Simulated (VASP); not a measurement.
# HfMoC2 in VASP: further runs, part 2 of 2

VASP 6.6.1.

### Step 4. Single point, PBEsol (volume scaled by 1.04)

File INCAR:

```
SYSTEM = HfMoC2
PREC = Accurate
ENCUT = 520
EDIFF = 1E-6
ISMEAR = -1
SIGMA = 0.05
LREAL = .False.
LASPH = .True.
NELM = 80
ALGO = Normal
ISIF = 2
LWAVE = .False.
LCHARG = .False.
GGA = PS
NBANDS = 24
```

File KPOINTS:

```
regular mesh
0
Gamma
  8 8 6
  0 0 0
```

File POSCAR:

```
HfMoC2
1.0
    3.2334202240      0.0000000000      0.0000000000
    0.0000000000      3.2334202240      0.0000000000
    0.0000000000      0.0000000000      4.5441860843
Hf Mo C
1 1 2
Direct
    0.0000000000      0.0000000000      0.0000000000
    0.5000000000      0.5000000000      0.5000000000
    0.5000000000      0.5000000000      0.0000000000
    0.0000000000      0.0000000000      0.5000000000
```

Potentials or basis: VASP PAW PBE potentials, release 64 (Hf_pv, Mo_sv, C).

Started as:

```console
$ cat potpaw_PBE.64/Hf_pv/POTCAR potpaw_PBE.64/Mo_sv/POTCAR potpaw_PBE.64/C/POTCAR > POTCAR
$ mpirun -np 1 vasp_std > vasp.out
```

OUTCAR:

```text
SYSTEM = HfMoC2
   PREC = Accurate
   ENCUT = 520
   EDIFF = 1E-6
   ISMEAR = -1
   LREAL = .False.
   LASPH = .True.
   NELM = 80
   ISIF = 2
   GGA = PS

 ion  position               nearest neighbor table
   1  0.000  0.000  0.000-   4 2.27   4 2.27   3 2.29   3 2.29   3 2.29   3 2.29   2 3.22   2 3.22
                             2 3.22   2 3.22   2 3.22   2 3.22   2 3.22   2 3.22
   2  0.500  0.500  0.500-   3 2.27   3 2.27   4 2.29   4 2.29   4 2.29   4 2.29   1 3.22   1 3.22
                             1 3.22   1 3.22   1 3.22   1 3.22   1 3.22   1 3.22
[... 851 lines left out ...]
  --------------------------------------------------------------------------------------
  -------------------------------------------------------------------------------------
  Total       -5.0255340     -5.0255340     -6.2455077      0.0000000      0.0000000      0.0000000
  in kB     -169.4776328   -169.4776328   -210.6191817      0.0000000      0.0000000      0.0000000
  external PRESSURE =    -183.1914824 kB  Pullay stress =       0.0000000 kB

 VOLUME and BASIS-vectors are now :
 -----------------------------------------------------------------------------
  energy-cutoff  :      520.00
  volume of cell :       47.51
      direct lattice vectors                 reciprocal lattice vectors
     3.233420224  0.000000000  0.000000000     0.309270039  0.000000000  0.000000000
     0.000000000  3.233420224  0.000000000     0.000000000  0.309270039  0.000000000
     0.000000000  0.000000000  4.544186084     0.000000000  0.000000000  0.220061411

 POSITION                                       TOTAL-FORCE (eV/Angst)
 -----------------------------------------------------------------------------------
      0.00000      0.00000      0.00000         0.000000      0.000000      0.000000
      1.61671      1.61671      2.27209         0.000000      0.000000      0.000000
      1.61671      1.61671      0.00000         0.000000      0.000000      0.000000
      0.00000      0.00000      2.27209         0.000000      0.000000      0.000000
 -----------------------------------------------------------------------------------
    total drift:                                0.000000     -0.000000     -0.000000

  FREE ENERGIE OF THE ION-ELECTRON SYSTEM (eV)
  ---------------------------------------------------
  free  energy   TOTEN  =       -43.1884917551 eV

  energy  without entropy=      -43.1755750696  energy(sigma->0) =      -43.18203341
```

OSZICAR:

```text
N       E                     dE             d eps       ncg     rms          rms(c)
DAV:   1     0.207819505737E+03    0.20782E+03   -0.17967E+04  2880   0.133E+03
DAV:   2    -0.421248446381E+02   -0.24994E+03   -0.23812E+03  3592   0.364E+02
DAV:   3    -0.505427462097E+02   -0.84179E+01   -0.82841E+01  3728   0.593E+01
DAV:   4    -0.506352272143E+02   -0.92481E-01   -0.92426E-01  3184   0.644E+00
DAV:   5    -0.506363998687E+02   -0.11727E-02   -0.11724E-02  3872   0.656E-01    0.698E+01
DAV:   6    -0.451915937456E+02    0.54448E+01   -0.37928E+01  3080   0.360E+01    0.319E+01
DAV:   7    -0.446203637318E+02    0.57123E+00   -0.14728E+01  3152   0.278E+01    0.361E+01
DAV:   8    -0.432080230995E+02    0.14123E+01   -0.28419E+00  3160   0.115E+01    0.716E+00
DAV:   9    -0.431914693523E+02    0.16554E-01   -0.17514E-01  3480   0.252E+00    0.207E+00
DAV:  10    -0.431892761949E+02    0.21932E-02   -0.18876E-02  3360   0.966E-01    0.975E-01
DAV:  11    -0.431885717765E+02    0.70442E-03   -0.13197E-03  3560   0.280E-01    0.107E-01
DAV:  12    -0.431884968003E+02    0.74976E-04   -0.36024E-04  3256   0.128E-01    0.361E-02
DAV:  13    -0.431884925234E+02    0.42769E-05   -0.22116E-05  3512   0.278E-02    0.137E-02
DAV:  14    -0.431884917551E+02    0.76835E-06   -0.39595E-06  3360   0.122E-02
   1 F= -.43188492E+02 E0= -.43182033E+02  d E =-.129167E-01
```

Run time: 38 s. Hardware: 1 thread of Intel Xeon Platinum 8259CL at 2.50GHz (Skylake/Cascade Lake), shared host; peak memory 0.2 GiB.

What came out:

```yaml
Free_energy: -43.1885 eV
Pressure: -18.3 GPa
Band_gap_on_the_k_mesh: zero (band 16 reaches 9.83 eV, above the bottom of band 17 at 7.50 eV)
```

Stress tensor (GPa, compression positive):
```
-16.95   0.00   0.00
  0.00 -16.95   0.00
  0.00   0.00 -21.06
```

Caveat: the PAW data sets were made with another functional, which shifts forces and pressure a little; spin-orbit coupling is left out, which moves the levels of the heavy elements.

### Step 5. Single point, PBEsol (volume scaled by 1.06)

INCAR, as its differences from that of step 4:

```diff
@@ -8,3 +8,3 @@
 LASPH = .True.
-NELM = 80
+NELM = 60
 ALGO = Normal
```

File KPOINTS:

```
Automatic mesh
0
Gamma
  8 8 6
  0 0 0
```

File POSCAR:

```
HfMoC2
1.0
    3.2540158126      0.0000000000      0.0000000000
    0.0000000000      3.2540158126      0.0000000000
    0.0000000000      0.0000000000      4.5731307251
Hf Mo C
1 1 2
Direct
    0.0000000000      0.0000000000      0.0000000000
    0.5000000000      0.5000000000      0.5000000000
    0.5000000000      0.5000000000      0.0000000000
    0.0000000000      0.0000000000      0.5000000000
```

Started as:

```console
$ cat potpaw_PBE.64/Hf_pv/POTCAR potpaw_PBE.64/Mo_sv/POTCAR potpaw_PBE.64/C/POTCAR > POTCAR
$ mpirun -np 1 vasp_std > vasp.out
```

It took 39 s on 1 thread of Intel Xeon Platinum 8259CL at 2.50GHz (Skylake/Cascade Lake), shared host; peak memory 0.2 GiB.

It converged, with:

| Property | Result |
| --- | --- |
| Free energy | -43.0726 eV |
| Pressure | -22.3 GPa |
| Band gap on the k mesh | zero (band 16 reaches 9.57 eV, above the bottom of band 17 at 7.34 eV) |

Stress tensor (GPa, compression positive):
```
-20.99   0.00   0.00
  0.00 -20.99   0.00
  0.00   0.00 -24.98
```

Levels at points of the mesh, in eV from the Fermi level:
| k point | band 12 | band 13 | band 14 | band 15 | band 16 | band 17 | band 18 | band 19 | band 20 | band 21 |
| --- | --- | --- | --- | --- | --- | --- | --- | --- | --- | --- |
| (0.00, 0.00, 0.00) | -1.25 | -1.25 | -1.15 | -1.15 | -0.40 | -0.31 | 0.13 | 0.15 | 0.15 | 0.38 |
| (0.50, 0.00, 0.00) | -4.57 | -4.06 | -3.59 | -3.44 | -0.40 | 0.84 | 2.06 | 2.83 | 3.14 | 4.08 |
| (0.50, 0.50, 0.00) | -3.57 | -3.57 | -1.20 | -1.02 | -1.02 | -0.95 | 0.96 | 1.25 | 2.25 | 3.74 |
| (0.00, 0.00, 0.50) | -3.24 | -2.08 | -2.08 | -1.59 | -1.59 | -1.24 | -0.30 | 1.96 | 1.96 | 3.68 |
| (0.50, 0.00, 0.50) | -4.85 | -4.83 | -4.07 | -3.98 | 0.90 | 0.98 | 1.59 | 4.24 | 5.01 | 5.02 |
| (0.50, 0.50, 0.50) | -4.12 | -4.04 | -4.04 | -3.98 | 1.00 | 1.00 | 1.25 | 3.01 | 3.01 | 3.15 |

Caveat: the PAW data sets were made with another functional, which shifts forces and pressure a little; spin-orbit coupling is left out, which moves the levels of the heavy elements.

### Step 6. Single point, PBEsol (atoms moved at random)

File INCAR:

```
SYSTEM = HfMoC2
  ALGO = Normal
  EDIFF = 1E-6
  ENCUT = 520
  GGA = PS
  ISIF = 2
  ISMEAR = -1
  LASPH = .True.
  LCHARG = .False.
  LREAL = .False.
  LWAVE = .False.
  NBANDS = 24
  NELM = 100
  PREC = Accurate
  SIGMA = 0.05
```

File KPOINTS:

```
k-points
0
Gamma
  8 8 6
  0 0 0
```

File POSCAR:

```
HfMoC2
1.0
    3.1914230000      0.0000000000      0.0000000000
    0.0000000000      3.1914230000      0.0000000000
    0.0000000000      0.0000000000      4.4851640000
Hf Mo C
1 1 2
Direct
   -0.0087240000      0.0011950000     -0.0093970000
    0.5070810000      0.4984390000      0.5054810000
    0.4902260000      0.4772470000      0.0101300000
    0.0113420000     -0.0063310000      0.4960390000
```

Potentials or basis: VASP PAW PBE potentials, release 64 (Hf_pv, Mo_sv, C).

Started as:

```console
$ cat potpaw_PBE.64/Hf_pv/POTCAR potpaw_PBE.64/Mo_sv/POTCAR potpaw_PBE.64/C/POTCAR > POTCAR
$ mpirun -np 1 vasp_std > vasp.out
```

Wall time 1.8 min (1 thread of Intel Xeon Platinum 8259CL at 2.50GHz (Skylake/Cascade Lake), shared host); peak memory 0.33 GiB.

The run converged. Its results:

```
Free energy            : -43.2523 eV
Pressure               : -8.3 GPa
Largest force          : 1.274 eV/Å
Band gap on the k mesh : zero (band 16 reaches 10.29 eV, above the bottom of band 17 at 7.93 eV)
```

Forces in eV/Å, atoms in the order of the input:
```
Hf   0.281 -0.817  0.936
Mo  -0.313 -0.153 -0.550
C    0.271  0.990 -0.514
C   -0.240 -0.020  0.128
```

Stress tensor (GPa, compression positive):
```
 -6.87   0.02   0.14
  0.02  -6.95   0.08
  0.14   0.08 -11.01
```

Levels at points of the mesh, in eV from the Fermi level:
| k point | band 14 | band 15 | band 16 | band 17 | band 18 | band 19 |
| --- | --- | --- | --- | --- | --- | --- |
| (0.00, 0.00, 0.00) | -1.18 | -1.13 | -0.57 | -0.42 | 0.07 | 0.17 |
| (0.50, 0.00, 0.00) | -3.67 | -3.62 | -0.40 | 0.98 | 2.19 | 3.08 |
| (0.00, 0.50, 0.00) | -3.73 | -3.65 | -0.41 | 0.99 | 2.14 | 3.08 |
| (0.50, 0.50, 0.00) | -1.21 | -1.04 | -1.03 | -0.91 | 1.16 | 1.43 |
| (0.00, 0.00, 0.50) | -2.20 | -1.68 | -1.67 | -1.31 | -0.27 | 1.96 |
| (0.50, 0.00, 0.50) | -4.28 | -4.20 | 1.04 | 1.11 | 1.78 | 4.54 |
| (0.00, 0.50, 0.50) | -4.31 | -4.21 | 1.04 | 1.10 | 1.77 | 4.50 |
| (0.50, 0.50, 0.50) | -4.06 | -4.06 | 1.01 | 1.03 | 1.44 | 3.09 |

Caveat: the cell differs from its parent crystal (atoms moved at random); the PAW data sets were made with another functional, which shifts forces and pressure a little; spin-orbit coupling is left out, which moves the levels of the heavy elements.

### Step 7. Overview

```tsv
cell	gap on the mesh (eV)	pressure (GPa)
a = 3.191, b = 3.191, c = 4.485 Å, 4 atoms	none	-8.3
a = 3.213, b = 3.213, c = 4.515 Å, 4 atoms	none	-13.9
a = 3.233, b = 3.233, c = 4.544 Å, 4 atoms	none	-18.3
a = 3.254, b = 3.254, c = 4.573 Å, 4 atoms	none	-22.3
```

Alike in all rows: task single point; level PBEsol; potentials or basis VASP PAW PBE potentials, release 64 (Hf_pv, Mo_sv, C); no spin polarisation; k mesh 8 × 8 × 6; cutoff (eV) 520; smearing fermi-dirac 0.05 eV.

Caveats: the PAW data sets were made with another functional, which shifts forces and pressure a little; spin-orbit coupling is left out, which moves the levels of the heavy elements.

Absolute energies hang on the potentials; compare differences alone.
